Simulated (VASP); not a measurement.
# Si3B (Pmmn) in VASP: single point with PBE

Aim: the single point of Si3B with PBE.

All numbers are computed with VASP 6.6.1; they aren't measurements. Logs are shortened: lines on timing, memory, paths and dates and some standing lists are left out, and cuts for length are marked.

### Step 1. The cell of the first run

The structure is orthorhombic, space group Pmmn (No. 59). Conventional cell: a = 4.316 Å, b = 4.957 Å, c = 5.112 Å, α = 90.00°, β = 90.00°, γ = 90.00°. Si (site symmetry m) has 1 B at 2.07 Å and 5 Si at 2.36 to 2.51 Å within 2.7 Å. Within 2.9 Å of Si (site symmetry mm2) lie 4 B at 2.19 to 2.53 Å and 2 Si at 2.48 Å. Within 2.7 Å of B (site symmetry mm2) lie 6 Si at 2.07 to 2.53 Å.

The cell was generated, and may not be a known phase.

### Step 2. Single point, PBE

The input, INCAR:

```
PREC = Accurate
ENCUT = 500
EDIFF = 1E-6
ISMEAR = 0
SIGMA = 0.1
LREAL = False
LASPH = True
NELM = 120
ALGO = Normal
ISIF = 2
LWAVE = False
LCHARG = False
GGA = PE
NBANDS = 25
GGA_COMPAT = False
```

The input, KPOINTS:

```
regular mesh
0
Gamma
  4 4 4
```

The input, POSCAR:

```
Si3B
1.0
    4.3156570310      0.0000000000      0.0000000000
    0.0000000000      4.9574780208      0.0000000000
    0.0000000000      0.0000000000      5.1121869951
Si B
6 2
Direct
    0.5000000000      0.7536477514      0.0924066729
    0.5000000000      0.2463522486      0.0924066729
    0.0000000000      0.7463522486      0.9075933271
    0.0000000000      0.2536477514      0.9075933271
    0.0000000000      0.5000000000      0.4862824750
    0.5000000000      0.0000000000      0.5137175250
    0.5000000000      0.5000000000      0.4148711619
    0.0000000000      0.0000000000      0.5851288381
```

Potentials or basis: VASP PAW PBE potentials, release 64 (Si, B).

Started as:

```bash
cat potpaw_PBE.64/Si/POTCAR potpaw_PBE.64/B/POTCAR > POTCAR
mpirun -np 1 vasp_std > vasp.out
```

OUTCAR:

```text
PREC = Accurate
   ENCUT = 500
   EDIFF = 1E-6
   ISMEAR = 0
   LREAL = False
   LASPH = True
   NELM = 120
   ISIF = 2
   GGA = PE

 ion  position               nearest neighbor table
   1  0.500  0.754  0.092-   7 2.07   3 2.36   3 2.36   2 2.44   6 2.48   2 2.51
   2  0.500  0.246  0.092-   7 2.07   4 2.36   4 2.36   1 2.44   6 2.48   1 2.51
   3  0.000  0.746  0.908-   8 2.07   1 2.36   1 2.36   4 2.44   5 2.48   4 2.51
   4  0.000  0.254  0.908-   8 2.07   2 2.36   2 2.36   3 2.44   5 2.48   3 2.51
   5  0.000  0.500  0.486-   7 2.19   7 2.19   3 2.48   4 2.48   8 2.53   8 2.53
   6  0.500  0.000  0.514-   8 2.19   8 2.19   1 2.48   2 2.48   7 2.53   7 2.53
   7  0.500  0.500  0.415-   1 2.07   2 2.07   5 2.19   5 2.19   6 2.53   6 2.53
   8  0.000  0.000  0.585-   3 2.07   4 2.07   6 2.19   6 2.19   5 2.53   5 2.53

  LATTYP: Found a simple orthorhombic cell.
 ALAT       =     4.3156570310
 B/A-ratio  =     1.1487191835
 C/A-ratio  =     1.1845674849

  Lattice vectors:

 A1 = (   4.3156570310,   0.0000000000,   0.0000000000)
 A2 = (   0.0000000000,   4.9574780208,   0.0000000000)
 A3 = (   0.0000000000,   0.0000000000,   5.1121869951)

Analysis of symmetry for initial positions (statically):
=====================================================================
 Subroutine PRICEL returns:
 Original cell was already a primitive cell.

 Routine SETGRP: Setting up the symmetry group for a
 simple orthorhombic supercell.

 Subroutine GETGRP returns: Found  8 space group operations
 (whereof  4 operations were pure point group operations)
 out of a pool of  8 trial point group operations.

The static configuration has the point symmetry C_2v.
 The point group associated with its full space group is D_2h.

Analysis of symmetry for dynamics (positions and initial velocities):
=====================================================================
 Subroutine PRICEL returns:
 Original cell was already a primitive cell.

 Routine SETGRP: Setting up the symmetry group for a
 simple orthorhombic supercell.

 Subroutine GETGRP returns: Found  8 space group operations
 (whereof  4 operations were pure point group operations)
 out of a pool of  8 trial point group operations.

The dynamic configuration has the point symmetry C_2v.
 The point group associated with its full space group is D_2h.

 Subroutine INISYM returns: Found  8 space group operations
 (whereof  4 operations are pure point group operations),
 and found     1 'primitive' translations

----------------------------------------------------------------------------------------

                                     Primitive cell

  volume of cell :     109.3741

  direct lattice vectors                    reciprocal lattice vectors
     4.315657031  0.000000000  0.000000000     0.231714428  0.000000000  0.000000000
     0.000000000  4.957478021  0.000000000     0.000000000  0.201715468  0.000000000
     0.000000000  0.000000000  5.112186995     0.000000000  0.000000000  0.195610998

  length of vectors
     4.315657031  4.957478021  5.112186995     0.231714428  0.201715468  0.195610998

  position of ions in fractional coordinates (direct lattice)
     0.500000000  0.753647751  0.092406673
     0.500000000  0.246352249  0.092406673
     0.000000000  0.746352249  0.907593327
     0.000000000  0.253647751  0.907593327
     0.000000000  0.500000000  0.486282475
     0.500000000  0.000000000  0.513717525
     0.500000000  0.500000000  0.414871162
     0.000000000  0.000000000  0.585128838

  ion indices of the primitive-cell ions
   primitive index   ion index
                 1           1
                 2           2
                 3           3
                 4           4
                 5           5
                 6           6
                 7           7
                 8           8

----------------------------------------------------------------------------------------

 KPOINTS: regular mesh

Automatic generation of k-mesh.
 Grid dimensions read from file:
 generate k-points for:    4    4    4

 Generating k-lattice:

  Cartesian coordinates                     Fractional coordinates (reciprocal lattice)
     0.057928607  0.000000000  0.000000000     0.250000000  0.000000000  0.000000000
     0.000000000  0.050428867  0.000000000     0.000000000  0.250000000  0.000000000
     0.000000000  0.000000000  0.048902749     0.000000000  0.000000000  0.250000000

  Length of vectors
     0.057928607  0.050428867  0.048902749

  Shift w.r.t. Gamma in fractional coordinates (k-lattice)
     0.000000000  0.000000000  0.000000000

 Subroutine IBZKPT returns following result:
 ===========================================

 Found     27 irreducible k-points:

 Following reciprocal coordinates:
            Coordinates               Weight
  0.000000  0.000000  0.000000      1.000000
  0.250000  0.000000  0.000000      2.000000
  0.500000  0.000000  0.000000      1.000000
  0.000000  0.250000  0.000000      2.000000
  0.250000  0.250000  0.000000      4.000000
  0.500000  0.250000  0.000000      2.000000
[... 16 lines left out ...]
  0.250000  0.250000  0.500000      4.000000
  0.500000  0.250000  0.500000      2.000000
 [... further k-points ...]
   k-points           NKPTS =     27   k-points in BZ     NKDIM =     27   number of bands    NBANDS=     25
   number of dos      NEDOS =    301   number of ions     NIONS =      8
   total plane-waves  NPLWV =  46080
   dimension x,y,z NGX =    32 NGY =   36 NGZ =   40
   dimension x,y,z NGXF=    64 NGYF=   72 NGZF=   80
   ions per type =               6   2
   NGX,Y,Z   is equivalent  to a cutoff of  12.33, 12.07, 13.01 a.u.
   NGXF,Y,Z  is equivalent  to a cutoff of  24.65, 24.14, 26.02 a.u.
 SYSTEM =  unknown system
   PREC   = accura    normal or accurate (medium, high low for compatibility)
   ISTART =      0    job   : 0-new  1-cont  2-samecut
   ICHARG =      2    charge: 1-file 2-atom 10-const
   ISPIN  =      1    spin polarized calculation?
   LNONCOLLINEAR =      F non collinear calculations
   LSORBIT =      F    spin-orbit coupling
   LASPH  =      T    aspherical Exc in radial PAW
   ENCUT  =  500.0 eV  36.75 Ry    6.06 a.u.   7.87  9.04  9.32*2*pi/ulx,y,z
   NELM   =    120;   NELMIN=  2; NELMDL= -5     # of ELM steps
   EDIFF  = 0.1E-05   stopping-criterion for ELM
   LREAL  =      F    real-space projection
   EDIFFG = 0.1E-04   stopping-criterion for IOM
   NSW    =      0    number of steps for IOM
   IBRION =     -1    ionic relax: 0-MD 1-quasi-New 2-CG
   NFREE  =      0    steps in history (QN), initial steepest desc. (CG)
   ISIF   =      2    stress and relaxation
   ISYM   =      2    0-nonsym 1-usesym 2-fastsym
   POTIM  = 0.5000    time-step for ionic-motion
   TEBEG  =    0.0;   TEEND  =   0.0 temperature during run
   PSTRESS=    0.0 pullay stress
   NELECT =      30.0000    total number of electrons
   NUPDOWN=      -1.0000    fix difference up-down
   EMIN   =  10.00;   EMAX   =-10.00  energy-range for DOS
   EFERMI =   0.00;   METHOD = LEGACY
   ISMEAR =     0;   SIGMA  =   0.10  broadening in eV -4-tet -1-fermi 0-gaus
   EFERMI_NEDOS =   21; number of points for ismear=-14 and -15
   IALGO  =     38    algorithm
   IMIX   =      4    mixing-type and parameters
     AMIX     =   0.40;   BMIX     =  1.00
     AMIX_MAG =   1.60;   BMIX_MAG =  1.00
  volume/ion in A,a.u.               =      13.67        92.26
  Fermi-wavevector in a.u.,A,eV,Ry     =   1.063679  2.010061 15.393798  1.131412
  Thomas-Fermi vector in A             =   2.199172
   LORBIT       =      0    0 simple, 1 ext, 2 COOP (PROOUT), +10 PAW based schemes
   GGA     = PE    functional components
   LHFCALC =     F    Hartree Fock is set to
   AEXX    =    0.0000 exact exchange contribution
   IVDW    =     0    specifies the selected vdW correction
   LEPSILON=     F    determine dielectric tensor
   LRPA    =     F    only Hartree local field effects (RPA)
 non-spin polarized calculation
 Gauss-broadening in eV      SIGMA  =   0.10
  energy-cutoff  :      500.00
  volume of cell :      109.37
 maximum number of plane-waves:      2802
 NGX is ok and might be reduce to    32

 number of electron      30.0000001 magnetization

 Free energy of the ion-electron system (eV)
  ---------------------------------------------------
  ext. energy  EPLUGINS =         0.00000000
  ---------------------------------------------------
  free energy    TOTEN  =       -42.07670258 eV

  energy without entropy =      -42.06612745  energy(sigma->0) =      -42.07141501

 E-fermi :   8.4589     XC(G=0): -10.8228

 val. band max:        8.4224023403   @ k =   0.2500   0.5000   0.2500
 cond. band min:       8.5377005189   @ k =   0.2500   0.0000   0.5000
 fundamental gap:      0.1152981786
 Fermi energy:         8.4588914661

 k-point     1 :       0.0000    0.0000    0.0000
  band No.  band energies     occupation
      1      -5.6907      2.00000
      2      -1.3835      2.00000
      3      -0.6935      2.00000
      4      -0.0255      2.00000
      5      -0.0192      2.00000
      6       2.0302      2.00000
[... 17 lines left out ...]
     24      13.1331      0.00000
     25      13.8749      0.00000

 k-point     2 :       0.2500    0.0000    0.0000
  band No.  band energies     occupation
      1      -5.2544      2.00000
      2      -2.2154      2.00000
      3      -0.2454      2.00000
      4      -0.0171      2.00000
      5       0.4177      2.00000
      6       1.9036      2.00000
[... 17 lines left out ...]
     24      14.8164      0.00000
     25      15.5645      0.00000
[... 586 lines left out ...]
     24      12.9817      0.00000
     25      13.4508      0.00000

 k-point    24 :       0.5000    0.2500    0.5000
  band No.  band energies     occupation
      1      -3.1348      2.00000
      2      -3.1348      2.00000
      3      -0.9984      2.00000
      4      -0.9984      2.00000
      5      -0.3288      2.00000
      6      -0.3288      2.00000
[... 17 lines left out ...]
     24      13.1517      0.00000
     25      13.7369      0.00000

 [... further k-points ...]

------------------------ aborting loop because EDIFF is reached ----------------------------------------

  FORCE on cell =-STRESS in cart. coord.  units (eV):
  Direction    XX          YY          ZZ          XY          YZ          ZX
  --------------------------------------------------------------------------------------
  -------------------------------------------------------------------------------------
  Total       -3.1290102      3.9922178      1.5073400      0.0000000      0.0000000      0.0000000
  in kB      -45.8356201     58.4804033     22.0804212      0.0000000      0.0000000      0.0000000
  external PRESSURE =      11.5750681 kB  Pullay stress =       0.0000000 kB

 VOLUME and BASIS-vectors are now :
 -----------------------------------------------------------------------------
  energy-cutoff  :      500.00
  volume of cell :      109.37
      direct lattice vectors                 reciprocal lattice vectors
     4.315657031  0.000000000  0.000000000     0.231714428  0.000000000  0.000000000
     0.000000000  4.957478021  0.000000000     0.000000000  0.201715468  0.000000000
     0.000000000  0.000000000  5.112186995     0.000000000  0.000000000  0.195610998

 POSITION                                       TOTAL-FORCE (eV/Angst)
 -----------------------------------------------------------------------------------
      2.15783      3.73619      0.47240        -0.000000      0.119948      0.045498
      2.15783      1.22129      0.47240        -0.000000     -0.119948      0.045498
      0.00000      3.70002      4.63979         0.000000     -0.119948     -0.045498
      0.00000      1.25745      4.63979        -0.000000      0.119948     -0.045498
      0.00000      2.47874      2.48597        -0.000000      0.000000     -0.083958
      2.15783      0.00000      2.62622        -0.000000      0.000000      0.083958
      2.15783      2.47874      2.12090        -0.000000      0.000000     -0.213847
      0.00000      0.00000      2.99129        -0.000000      0.000000      0.213847
 -----------------------------------------------------------------------------------
    total drift:                                0.000000     -0.000000      0.000000

  FREE ENERGIE OF THE ION-ELECTRON SYSTEM (eV)
  ---------------------------------------------------
  free  energy   TOTEN  =       -42.0767025773 eV

  energy  without entropy=      -42.0661274524  energy(sigma->0) =      -42.07141501
```

It took 54 s on 1 thread of Intel Xeon 8481C, shared host; peak memory 0.22 GiB.

Results:

```yaml
Free_energy: -42.0767 eV
Pressure: 1.2 GPa
Largest_force: 0.214 eV/Å
Band_gap_on_the_k_mesh: zero (bands 15 and 16 overlap by 2.73 eV)
```

Forces on the atoms (eV/Å):
```
Si   0.000  0.120  0.045
Si   0.000 -0.120  0.045
Si   0.000 -0.120 -0.045
Si   0.000  0.120 -0.045
Si   0.000  0.000 -0.084
Si   0.000  0.000  0.084
B    0.000  0.000 -0.214
B    0.000  0.000  0.214
```

Levels at points of the mesh, in eV from the Fermi level:
```tsv
k point	band 12	band 13	band 14	band 15	band 16	band 17	band 18	band 19
(0.00, 0.00, 0.00)	-2.70	-2.42	-1.98	-1.52	-1.41	1.11	1.18	1.46
(0.50, 0.00, 0.00)	-2.56	-2.40	-2.40	-0.06	-0.06	0.89	0.89	2.73
(0.00, 0.50, 0.00)	-1.74	-1.69	-1.69	-1.02	-1.02	-0.17	-0.17	2.50
(0.50, 0.50, 0.00)	-4.09	-0.72	-0.72	0.39	0.39	2.82	2.82	3.54
(0.00, 0.00, 0.50)	-1.71	-1.68	-1.20	-1.16	-0.85	0.56	1.70	2.45
(0.50, 0.00, 0.50)	-4.19	-1.74	-1.74	1.08	1.08	3.01	3.01	3.91
(0.00, 0.50, 0.50)	-3.44	-1.09	-1.09	-0.93	-0.93	0.32	0.32	1.32
(0.50, 0.50, 0.50)	-1.15	-0.33	-0.33	0.91	0.91	2.44	2.44	2.46
```

Caveat: the k points lie up to 0.36 Å⁻¹ apart, too coarse for converged energies and pressures of a metal.

The gap in the log of VASP goes by the Fermi energy; the results here count the filled bands.